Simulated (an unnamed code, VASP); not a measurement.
**B: VASP beside the unnamed code**

```
CELL_PARAMETERS angstrom
1.31080 0.75679 9.11490
-1.31080 0.75679 9.11490
0.00000 -1.51359 9.11490
ATOMIC_POSITIONS crystal
B 0.91756 0.91756 0.91756
B 0.25089 0.25089 0.25089
B 0.74911 0.74911 0.74911
B 0.08244 0.08244 0.08244
```

Alike in both runs: task relaxation of cell and atoms; functional PBE; k mesh 12 × 12 × 12; occupations gaussian, width 0.1 eV; no spin polarisation.

```csv
,VASP,unnamed code
version,VASP 6.6.1,unnamed code
potentials or method,"VASP PAW PBE potentials, release 64 (B), cutoff 500 eV","scalar-relativistic, plane waves, PAW"
valence electrons in the cell,12,12
```

```csv
,VASP,unnamed code,unnamed code less VASP
"gap on the k mesh at the Fermi level, each at its own relaxed structure (eV)",none,none,-
relaxed volume (Å³/atom),16.85,7.32,-9.532
relaxed cell length with the largest relative difference (Å),9.263,4.471,-4.7914
```

A gap of «none» marks a metal or a gap that the smearing closes. One of these differences is far larger than is usual between the two programs; its cause wasn't traced.

Noted on VASP's run: the volume moved by over 15 %.

Cost of the runs:

|  | VASP | unnamed code |
| --- | --- | --- |
| wall time | not given | 156 s |
| run on | 1 core | 1 thread |
| processor | Intel Xeon Platinum 8488C (Sapphire Rapids) | Arm Neoverse V2 |
| launch command | `mpirun -np 1 vasp_std > vasp.out` | `dft run input.yaml --threads 1 --pin off --max-ram 2560MiB --backend cpu --events-out ev --progress --plain --runs-dir out` |

Each time is that of a single run on a host shared with other jobs, which can slow it. The unnamed code's time covers its whole relaxation, of 29 steps. The unnamed code was a development build. These times show the scale of the cost.
